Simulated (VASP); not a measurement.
# BN in VASP: further runs, part 2 of 2

VASP 6.6.1.

### 3 Single point, r2SCAN

Input file POSCAR:

```
BN
1.0
    2.5007077300      0.0000000000      0.0000000000
   -1.2503538650      2.1656764216      0.0000000000
    0.0000000000      0.0000000000     28.7198401166
B N
5 5
Direct
    0.0000000000      0.0000000000      0.2611413153
    0.3333333333      0.6666666667      0.3805292340
    0.0000000000      0.0000000000      0.5000001327
    0.3333333333      0.6666666667      0.6194704463
    0.0000000000      0.0000000000      0.7388588103
    0.6666666667      0.3333333333      0.2610572166
    0.0000000000      0.0000000000      0.3805290865
    0.6666666667      0.3333333333      0.5000001625
    0.0000000000      0.0000000000      0.6194706396
    0.6666666667      0.3333333333      0.7389429562
```

Input file INCAR.step1:

```
PREC     = Accurate       # precision mode
ENCUT    = 520            # plane-wave cutoff, eV
ISMEAR   = 0              # smearing method
SIGMA    = 0.05           # smearing width, eV
LREAL    = F              # projectors in reciprocal space
LASPH    = T              # aspherical terms in the spheres
NELM     = 100            # most SCF steps
LDIPOL   = T            
IDIPOL   = 3            
DIPOL    = 0.5 0.5 0.500
NBANDS   = 31             # bands
GGA      = PE             # functional
ALGO     = Normal         # electronic algorithm
EDIFF    = 1E-4           # SCF threshold, eV
LWAVE    = T              # write WAVECAR
LCHARG   = F              # write CHGCAR
```

Input file INCAR.step2:

```
PREC     = Accurate       # precision mode
ENCUT    = 520            # plane-wave cutoff, eV
EDIFF    = 1E-6           # SCF threshold, eV
ISMEAR   = 0              # smearing method
SIGMA    = 0.05           # smearing width, eV
LREAL    = F              # projectors in reciprocal space
LASPH    = T              # aspherical terms in the spheres
NELM     = 100            # most SCF steps
ALGO     = Normal         # electronic algorithm
ISIF     = 2              # what is computed and relaxed
LWAVE    = F              # write WAVECAR
LCHARG   = T              # write CHGCAR
LDIPOL   = T            
IDIPOL   = 3            
DIPOL    = 0.5 0.5 0.500
METAGGA  = R2SCAN         # meta-GGA
LMIXTAU  = T            
LELF     = T              # ELF
LVHAR    = T            
LVACPOTAV= T            
NBANDS   = 31             # bands
ISTART   = 1
```

Input file KPOINTS:

```
Automatic mesh
0
Gamma
  12 12 1
```

Potentials or basis: VASP PAW PBE potentials, release 64 (B, N).

Started as:

```console
cat potpaw_PBE.64/B/POTCAR potpaw_PBE.64/N/POTCAR > POTCAR
cp INCAR.step1 INCAR
mpirun -np 1 vasp_std > vasp.out
cp INCAR.step2 INCAR
mpirun -np 1 vasp_std > vasp.out
```

OUTCAR:

```text
PREC = Accurate
   ENCUT = 520
   EDIFF = 1E-6
   ISMEAR = 0
   LREAL = F
   LASPH = T
   NELM = 100
   ISIF = 2
   METAGGA = R2SCAN
   ISTART = 1

 ion  position               nearest neighbor table
   1  0.000  0.000  0.261-   6 1.44   6 1.44   6 1.44
   2  0.333  0.667  0.381-   7 1.44   7 1.44   7 1.44
   3  0.000  0.000  0.500-   8 1.44   8 1.44   8 1.44
   4  0.333  0.667  0.619-   9 1.44   9 1.44   9 1.44
   5  0.000  0.000  0.739-  10 1.44  10 1.44  10 1.44
   6  0.667  0.333  0.261-   1 1.44   1 1.44   1 1.44
   7  0.000  0.000  0.381-   2 1.44   2 1.44   2 1.44
   8  0.667  0.333  0.500-   3 1.44   3 1.44   3 1.44
   9  0.000  0.000  0.619-   4 1.44   4 1.44   4 1.44
  10  0.667  0.333  0.739-   5 1.44   5 1.44   5 1.44

  LATTYP: Found a hexagonal cell.
 ALAT       =     2.5007077300
 C/A-ratio  =    11.4846848242

  Lattice vectors:

 A1 = (   2.5007077300,   0.0000000000,   0.0000000000)
 A2 = (  -1.2503538650,   2.1656764216,   0.0000000000)
[... 198 lines left out ...]
      1     -20.1967      2.00000
      2     -20.1588      2.00000
      3     -20.0501      2.00000
      4     -20.0148      2.00000
      5     -19.9873      2.00000
      6      -7.5644      2.00000
[... 635 lines left out ...]
     30      12.1994      0.00000
     31      12.7233      0.00000

------------------------ aborting loop because EDIFF is reached ----------------------------------------

  FORCE on cell =-STRESS in cart. coord.  units (eV):
  Direction    XX          YY          ZZ          XY          YZ          ZX
  --------------------------------------------------------------------------------------
  -------------------------------------------------------------------------------------
  Total        0.3712474      0.3712474     -0.1529588      0.0000000     -0.0000000      0.0000000
  in kB        3.8241552      3.8241552     -1.5756023      0.0000000     -0.0000000      0.0000000
  external PRESSURE =       2.0242360 kB  Pullay stress =       0.0000000 kB

 VOLUME and BASIS-vectors are now :
 -----------------------------------------------------------------------------
  energy-cutoff  :      520.00
  volume of cell :      155.54
      direct lattice vectors                 reciprocal lattice vectors
     2.500707730  0.000000000  0.000000000     0.399886795  0.230874749  0.000000000
    -1.250353865  2.165676422  0.000000000     0.000000000  0.461749498  0.000000000
     0.000000000  0.000000000 28.719840117     0.000000000  0.000000000  0.034819135

 POSITION                                       TOTAL-FORCE (eV/Angst)
 -----------------------------------------------------------------------------------
      0.00000      0.00000      7.49994        -0.000000     -0.000000     -0.012063
     -0.00000      1.44378     10.92874        -0.000000      0.000000     -0.000213
      0.00000      0.00000     14.35992         0.000000     -0.000000     -0.000000
     -0.00000      1.44378     17.79109         0.000000      0.000000      0.000213
      0.00000      0.00000     21.21991        -0.000000      0.000000      0.012063
      1.25035      0.72189      7.49752         0.000000      0.000000      0.011799
      0.00000      0.00000     10.92873         0.000000      0.000000      0.000339
      1.25035      0.72189     14.35992         0.000000      0.000000     -0.000000
      0.00000      0.00000     17.79110         0.000000      0.000000     -0.000339
      1.25035      0.72189     21.22232         0.000000     -0.000000     -0.011799
 -----------------------------------------------------------------------------------
    total drift:                               -0.000001      0.000000     -0.001398

  FREE ENERGIE OF THE ION-ELECTRON SYSTEM (eV)
  ---------------------------------------------------
  free  energy   TOTEN  =       -96.4531196685 eV

  energy  without entropy=      -96.4531196685  energy(sigma->0) =      -96.45311967

 vacuum level on the upper side and lower side of the slab         4.709         4.709
```

OUTCAR.step1:

```text
PREC = Accurate
   ENCUT = 520
   ISMEAR = 0
   LREAL = F
   LASPH = T
   NELM = 100
   GGA = PE
[... 897 lines left out ...]
      0.00000      0.00000     17.79110         0.000000     -0.000000      0.000319
      1.25035      0.72189     21.22232         0.000000     -0.000000      0.011485
 -----------------------------------------------------------------------------------
    total drift:                               -0.000002      0.000001     -0.001273

  FREE ENERGIE OF THE ION-ELECTRON SYSTEM (eV)
  ---------------------------------------------------
  free  energy   TOTEN  =       -87.9353133200 eV

  energy  without entropy=      -87.9353133200  energy(sigma->0) =      -87.93531332

 vacuum level on the upper side and lower side of the slab         3.902         3.902
```

OSZICAR.step1:

```text
N       E                     dE             d eps       ncg     rms          rms(c)
DAV:   1     0.249449793814E+03    0.24945E+03   -0.18877E+04  1194   0.111E+03
DAV:   2    -0.722152991262E+02   -0.32167E+03   -0.30853E+03  1597   0.272E+02
DAV:   3    -0.965979815584E+02   -0.24383E+02   -0.24202E+02  1477   0.810E+01
DAV:   4    -0.971382550243E+02   -0.54027E+00   -0.53963E+00  1606   0.135E+01
DAV:   5    -0.971496105510E+02   -0.11356E-01   -0.11352E-01  1564   0.179E+00    0.179E+01
DAV:   6    -0.889627284783E+02    0.81869E+01   -0.23480E+01  1457   0.226E+01    0.805E+00
DAV:   7    -0.882120843055E+02    0.75064E+00   -0.15822E+00  1540   0.613E+00    0.505E+00
DAV:   8    -0.879546781884E+02    0.25741E+00   -0.96257E-01  1478   0.446E+00    0.855E-01
DAV:   9    -0.879392839678E+02    0.15394E-01   -0.65090E-02  1450   0.124E+00    0.297E-01
DAV:  10    -0.879366466977E+02    0.26373E-02   -0.63714E-03  1508   0.398E-01    0.980E-02
DAV:  11    -0.879355740421E+02    0.10727E-02   -0.91692E-04  1465   0.160E-01    0.511E-02
DAV:  12    -0.879350849110E+02    0.48913E-03   -0.81789E-04  1406   0.131E-01    0.286E-02
DAV:  13    -0.879352318240E+02   -0.14691E-03   -0.16005E-04  1213   0.649E-02    0.157E-02
DAV:  14    -0.879353133200E+02   -0.81496E-04   -0.84665E-05  1061   0.432E-02
   1 F= -.87935313E+02 E0= -.87935313E+02  d E =-.116655E-11
```

Run time: 4 min. Hardware: 1 thread of Intel Xeon 6975P-C (Granite Rapids), shared host; peak memory 0.33 GiB.

What came out:

* Free energy: -96.4531 eV
* Largest force: 0.012 eV/Å
* Band gap on the k mesh: 4.99 eV (least direct gap 5.21 eV)

Forces on the atoms (eV/Å):
```
B    0.000  0.000 -0.012
B    0.000  0.000  0.000
B    0.000  0.000  0.000
B    0.000  0.000  0.000
B    0.000  0.000  0.012
N    0.000  0.000  0.012
N    0.000  0.000  0.000
N    0.000  0.000  0.000
N    0.000  0.000  0.000
N    0.000  0.000 -0.012
```

Caveat: the PAW data sets were made with another functional, which shifts forces and pressure a little.
